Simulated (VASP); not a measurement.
# NaSc (Fd-3m) in VASP: a series of runs, part 2 of 2

VASP 6.6.1.

### Step 3. Relaxation of cell and atoms, PBE

INCAR

```
SYSTEM = NaSc
PREC = Accurate
ENCUT = 600
EDIFF = 1E-6
ISMEAR = 0
SIGMA = 0.1
LREAL = .FALSE.
LASPH = .TRUE.
NELM = 60
ALGO = Fast
ISIF = 3
LWAVE = .FALSE.
LCHARG = .FALSE.
GGA = PE
IBRION = 2
NSW = 100
EDIFFG = -0.01
```

KPOINTS

```
Automatic mesh
0
G
  10 10 10
  0 0 0
```

POSCAR

```
NaSc
1.0
    0.0000000000      3.8596149206      3.8596149206
    3.8596149206      0.0000000000      3.8596149206
    3.8596149206      3.8596149206      0.0000000000
Na Sc
2 2
Direct
    0.0000000000      0.0000000000      0.0000000000
    0.2500000000      0.2500000000      0.2500000000
    0.5000000000      0.5000000000      0.5000000000
    0.7500000000      0.7500000000      0.7500000000
```

Potentials or basis: VASP PAW PBE potentials, release 64 (Na_pv, Sc_sv).

The run is started by

```console
$ cat potpaw_PBE.64/Na_pv/POTCAR potpaw_PBE.64/Sc_sv/POTCAR > POTCAR
$ mpirun -np 1 vasp_std > vasp.out
```

OUTCAR:

```text
SYSTEM = NaSc
   PREC = Accurate
   ENCUT = 600
   EDIFF = 1E-6
   ISMEAR = 0
   LREAL = .FALSE.
   LASPH = .TRUE.
   NELM = 60
   ISIF = 3
   GGA = PE
   IBRION = 2
   NSW = 100
   EDIFFG = -0.01

 ion  position               nearest neighbor table
   1  0.000  0.000  0.000-
   2  0.250  0.250  0.250-
   3  0.500  0.500  0.500-   4 3.34   4 3.34   4 3.34   4 3.34
   4  0.750  0.750  0.750-   3 3.34   3 3.34   3 3.34   3 3.34

  LATTYP: Found a face centered cubic cell.
 ALAT       =     7.7192298412

  Lattice vectors:

 A1 = (   0.0000000000,   3.8596149206,   3.8596149206)
 A2 = (   3.8596149206,   0.0000000000,   3.8596149206)
 A3 = (   3.8596149206,   3.8596149206,   0.0000000000)

Analysis of symmetry for initial positions (statically):
=====================================================================
 Subroutine PRICEL returns:
 Original cell was already a primitive cell.

 Routine SETGRP: Setting up the symmetry group for a
 face centered cubic supercell.

 Subroutine GETGRP returns: Found 48 space group operations
 (whereof 24 operations were pure point group operations)
 out of a pool of 48 trial point group operations.

The static configuration has the point symmetry T_d .
 The point group associated with its full space group is O_h .

Analysis of symmetry for dynamics (positions and initial velocities):
=====================================================================
 Subroutine PRICEL returns:
 Original cell was already a primitive cell.

 Routine SETGRP: Setting up the symmetry group for a
 face centered cubic supercell.

 Subroutine GETGRP returns: Found 48 space group operations
 (whereof 24 operations were pure point group operations)
 out of a pool of 48 trial point group operations.

The dynamic configuration has the point symmetry T_d .
 The point group associated with its full space group is O_h .

 Subroutine INISYM returns: Found 48 space group operations
 (whereof 24 operations are pure point group operations),
 and found     1 'primitive' translations

----------------------------------------------------------------------------------------

                                     Primitive cell

  volume of cell :     114.9905

  direct lattice vectors                    reciprocal lattice vectors
     0.000000000  3.859614921  3.859614921    -0.129546603  0.129546603  0.129546603
     3.859614921  0.000000000  3.859614921     0.129546603 -0.129546603  0.129546603
     3.859614921  3.859614921  0.000000000     0.129546603  0.129546603 -0.129546603

  length of vectors
[... 113 lines left out ...]
   AEXX    =    0.0000 exact exchange contribution
   IVDW    =     0    specifies the selected vdW correction
   LEPSILON=     F    determine dielectric tensor
   LRPA    =     F    only Hartree local field effects (RPA)
 conjugate gradient relaxation of ions
 non-spin polarized calculation
 RMM-DIIS sequential band-by-band and
 Gauss-broadening in eV      SIGMA  =   0.10
  energy-cutoff  :      600.00
  volume of cell :      114.99
 maximum number of plane-waves:      3860
 NGX is ok and might be reduce to    48

--------------------------------------- Ionic step        1  -------------------------------------------

 number of electron      36.0000000 magnetization

 Free energy of the ion-electron system (eV)
  ---------------------------------------------------
  ext. energy  EPLUGINS =         0.00000000
  ---------------------------------------------------
  free energy    TOTEN  =       -12.95042038 eV

  energy without entropy =      -12.92031209  energy(sigma->0) =      -12.93536624

------------------------ aborting loop EDIFF was not reached (unconverged)  ----------------------------

  FORCE on cell =-STRESS in cart. coord.  units (eV):
  Direction    XX          YY          ZZ          XY          YZ          ZX
  --------------------------------------------------------------------------------------
  -------------------------------------------------------------------------------------
  Total        0.0417772      0.0417772      0.0417772      0.0000000     -0.0000000      0.0000000
  in kB        0.5820872      0.5820872      0.5820872      0.0000000     -0.0000000      0.0000000
  external PRESSURE =       0.5820872 kB  Pullay stress =       0.0000000 kB

 VOLUME and BASIS-vectors are now :
 -----------------------------------------------------------------------------
  energy-cutoff  :      600.00
  volume of cell :      114.99
      direct lattice vectors                 reciprocal lattice vectors
     0.000000000  3.859614921  3.859614921    -0.129546603  0.129546603  0.129546603
     3.859614921  0.000000000  3.859614921     0.129546603 -0.129546603  0.129546603
     3.859614921  3.859614921  0.000000000     0.129546603  0.129546603 -0.129546603

 POSITION                                       TOTAL-FORCE (eV/Angst)
 -----------------------------------------------------------------------------------
      0.00000      0.00000      0.00000        -0.000000     -0.000000     -0.000000
      1.92981      1.92981      1.92981         0.000000      0.000000      0.000000
      3.85961      3.85961      3.85961        -0.000000     -0.000000     -0.000000
      5.78942      5.78942      5.78942         0.000000      0.000000      0.000000
 -----------------------------------------------------------------------------------
    total drift:                               -0.000000     -0.000000     -0.000000

  FREE ENERGIE OF THE ION-ELECTRON SYSTEM (eV)
  ---------------------------------------------------
  free  energy   TOTEN  =       -12.9504203812 eV

  energy  without entropy=      -12.9203120916  energy(sigma->0) =      -12.93536624

--------------------------------------- Ionic step        2  -------------------------------------------

 number of electron      35.9999999 magnetization

 Free energy of the ion-electron system (eV)
  ---------------------------------------------------
  ext. energy  EPLUGINS =         0.00000000
  ---------------------------------------------------
  free energy    TOTEN  =       -12.95044618 eV

  energy without entropy =      -12.92027942  energy(sigma->0) =      -12.93536280

 E-fermi :   1.8749     XC(G=0):  -8.2897

 val. band max:        1.8742639394   @ k =   0.3000   0.2000   0.0000
 cond. band min:       1.8797621852   @ k =  -0.4000   0.2000   0.1000
 fundamental gap:      0.0054982458
 Fermi energy:         1.8749052825

 k-point     1 :       0.0000    0.0000    0.0000
  band No.  band energies     occupation
      1     -48.4421      2.00000
      2     -48.4140      2.00000
      3     -27.0855      2.00000
      4     -27.0855      2.00000
      5     -27.0855      2.00000
      6     -27.0025      2.00000
[... 589 lines left out ...]
     21       2.3145      0.00000
     22       2.5675      0.00000

 [... further k-points ...]

------------------------ aborting loop because EDIFF is reached ----------------------------------------

  FORCE on cell =-STRESS in cart. coord.  units (eV):
  Direction    XX          YY          ZZ          XY          YZ          ZX
  --------------------------------------------------------------------------------------
  -------------------------------------------------------------------------------------
  Total       -0.0041465     -0.0041465     -0.0041465      0.0000000      0.0000000     -0.0000000
  in kB       -0.0576862     -0.0576862     -0.0576862      0.0000000      0.0000000     -0.0000000
  external PRESSURE =      -0.0576862 kB  Pullay stress =       0.0000000 kB

 VOLUME and BASIS-vectors are now :
 -----------------------------------------------------------------------------
  energy-cutoff  :      600.00
  volume of cell :      115.16
      direct lattice vectors                 reciprocal lattice vectors
     0.000000000  3.861559629  3.861559629    -0.129481362  0.129481362  0.129481362
     3.861559629 -0.000000000  3.861559629     0.129481362 -0.129481362  0.129481362
     3.861559629  3.861559629  0.000000000     0.129481362  0.129481362 -0.129481362

 POSITION                                       TOTAL-FORCE (eV/Angst)
 -----------------------------------------------------------------------------------
      7.72312      7.72312      7.72312        -0.000000     -0.000000      0.000000
      1.93078      1.93078      1.93078         0.000000      0.000000      0.000000
      3.86156      3.86156      3.86156         0.000000      0.000000      0.000000
      5.79234      5.79234      5.79234        -0.000000     -0.000000     -0.000000
 -----------------------------------------------------------------------------------
    total drift:                               -0.000000      0.000000     -0.000000

  FREE ENERGIE OF THE ION-ELECTRON SYSTEM (eV)
  ---------------------------------------------------
  free  energy   TOTEN  =       -12.9504461801 eV

  energy  without entropy=      -12.9202794156  energy(sigma->0) =      -12.93536280

 reached required accuracy - stopping structural energy minimisation
```

OSZICAR:

```text
N       E                     dE             d eps       ncg     rms          rms(c)
DAV:   1     0.641788210762E+03    0.64179E+03   -0.18643E+04  2116   0.189E+03
DAV:   2     0.228107066312E+02   -0.61898E+03   -0.61370E+03  2876   0.709E+02
[... 62 lines left out ...]
RMM:   3    -0.129505363879E+02   -0.27516E-03   -0.43924E-03  2346   0.319E-01    0.461E-02
RMM:   4    -0.129505123441E+02    0.24044E-04   -0.45204E-04  2414   0.142E-01    0.379E-02
RMM:   5    -0.129504579400E+02    0.54404E-04   -0.62514E-04  2144   0.211E-01    0.252E-02
RMM:   6    -0.129504441283E+02    0.13812E-04   -0.54947E-05  2247   0.919E-02    0.101E-02
RMM:   7    -0.129504444702E+02   -0.34183E-06   -0.29165E-05  2040   0.363E-02    0.480E-03
RMM:   8    -0.129504454736E+02   -0.10034E-05   -0.25790E-05  2083   0.342E-02    0.170E-03
RMM:   9    -0.129504461801E+02   -0.70648E-06   -0.86961E-06  1642   0.190E-02
   2 F= -.12950446E+02 E0= -.12935363E+02  d E =-.257989E-04
```

CONTCAR:

```text
NaSc
   1.00000000000000
     0.0000000000000000    3.8615596292921670    3.8615596292921670
     3.8615596292921670   -0.0000000000000000    3.8615596292921670
     3.8615596292921670    3.8615596292921670    0.0000000000000000
  Na              Sc
     2     2
Direct
     1.0000000000000000    1.0000000000000000    1.0000000000000000
     0.2500000000000000    0.2500000000000000    0.2500000000000000
     0.5000000000000000    0.5000000000000000    0.5000000000000000
     0.7500000000000000    0.7500000000000000    0.7500000000000000

  0.00000000E+00  0.00000000E+00  0.00000000E+00
  0.00000000E+00  0.00000000E+00  0.00000000E+00
  0.00000000E+00  0.00000000E+00  0.00000000E+00
  0.00000000E+00  0.00000000E+00  0.00000000E+00
```

Wall time 22 min (1 thread of Intel Xeon 8259CL, shared host); peak memory 0.41 GiB.

Results:

```yaml
Free_energy: -12.9504 eV
Relaxed_volume: 28.79 Å³/atom
Relaxed_cell: a = 5.461 Å, b = 5.461 Å, c = 5.461 Å, α = 60.00°, β = 60.00°, γ = 60.00°
Space_group_after_relaxing_to_0.1_Å: Fd-3m (No. 227)
Energy_gained_by_relaxing: 0.0 meV/atom
Ionic_steps: 2
Pressure_after_relaxing: 0.0 GPa
Band_gap_on_the_k_mesh: zero (bands 18 and 19 overlap by 0.18 eV)
```

Final structure:
```cif
data_structure
_symmetry_space_group_name_H-M 'P 1'
_symmetry_Int_Tables_number 1
_cell_length_a 5.4611
_cell_length_b 5.4611
_cell_length_c 5.4611
_cell_angle_alpha 60.000
_cell_angle_beta 60.000
_cell_angle_gamma 60.000
_cell_volume 115.16
loop_
_atom_site_label
_atom_site_type_symbol
_atom_site_fract_x
_atom_site_fract_y
_atom_site_fract_z
_atom_site_occupancy
Na1 Na 0.00000 0.00000 0.00000 1
Na2 Na 0.25000 0.25000 0.25000 1
Sc1 Sc 0.50000 0.50000 0.50000 1
Sc2 Sc 0.75000 0.75000 0.75000 1
```

Levels at points of the mesh, in eV from the Fermi level:
```tsv
k point	band 14	band 15	band 16	band 17	band 18	band 19	band 20	band 21	band 22
(0.00, 0.00, 0.00)	-23.74	-4.33	0.05	0.05	0.06	0.06	0.06	0.65	0.65
(0.50, 0.00, 0.00)	-23.73	-2.69	-2.04	-0.15	-0.15	0.15	0.30	0.30	1.12
(0.50, 0.50, 0.00)	-23.73	-1.83	-1.83	-0.69	-0.69	0.39	0.39	0.68	0.68
```
